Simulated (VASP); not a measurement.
Input of a VASP 6.6.1 run:

Contents of INCAR:

```
SYSTEM = TiCo
PREC     = Accurate       ! precision mode
ENCUT    = 600            ! plane-wave cutoff, eV
EDIFF    = 1E-6           ! SCF threshold, eV
ISMEAR   = 0              ! smearing method
SIGMA    = 0.1            ! smearing width, eV
LREAL    = .False.        ! projectors in reciprocal space
LASPH    = .True.         ! aspherical terms in the spheres
NELM     = 100            ! most SCF steps
ALGO     = Normal         ! electronic algorithm
ISIF     = 3              ! what is computed and relaxed
LWAVE    = .False.        ! write WAVECAR
LCHARG   = .False.        ! write CHGCAR
GGA      = PE             ! functional
IBRION   = 2              ! ionic algorithm
NSW      = 100            ! ionic steps
EDIFFG   = -0.01          ! ionic threshold
```

File KPOINTS:

```
regular mesh
0
Gamma
  18 18 18
  0 0 0
```

Contents of POSCAR:

```
TiCo
1.0
    2.9726505919      0.0000000000      0.0000000000
    0.0000000000      2.9726505919      0.0000000000
    0.0000000000      0.0000000000      2.9726505919
Ti Co
1 1
Direct
    0.5000000000      0.5000000000      0.5000000000
    0.0000000000      0.0000000000      0.0000000000
```

Potentials or basis: VASP PAW PBE potentials, release 64 (Ti_sv, Co).

Run with:

```console
$ cat potpaw_PBE.64/Ti_sv/POTCAR potpaw_PBE.64/Co/POTCAR > POTCAR
$ mpirun -np 1 vasp_std > vasp.out
```

Task: Estimate the relaxed cell.

Result: a = 2.969 Å, b = 2.969 Å, c = 2.969 Å, α = 90.00°, β = 90.00°, γ = 90.00°.

Task: What does it give for the space group after relaxing (to 0.1 Å)?

Result: Pm-3m (No. 221).

Task: Predict the relaxed volume.

Result: 13.08 Å³/atom.

Final structure:
```
Ti Co
1.0
     2.96888    0.00000    0.00000
     0.00000    2.96888    0.00000
     0.00000    0.00000    2.96888
Ti Co
1 1
Direct
  0.50000 0.50000 0.50000
  0.00000 0.00000 0.00000
```

Caveat: the run has no spin polarisation. Spin polarisation is off, so any magnetic state and its effect on volume and gap are missing.

The PBE cell relaxation behind this (2 atoms in its input) needed 3.6 min on one MPI rank of AMD EPYC 9R45 (Zen 5). The host was shared with other jobs, which can slow a run.
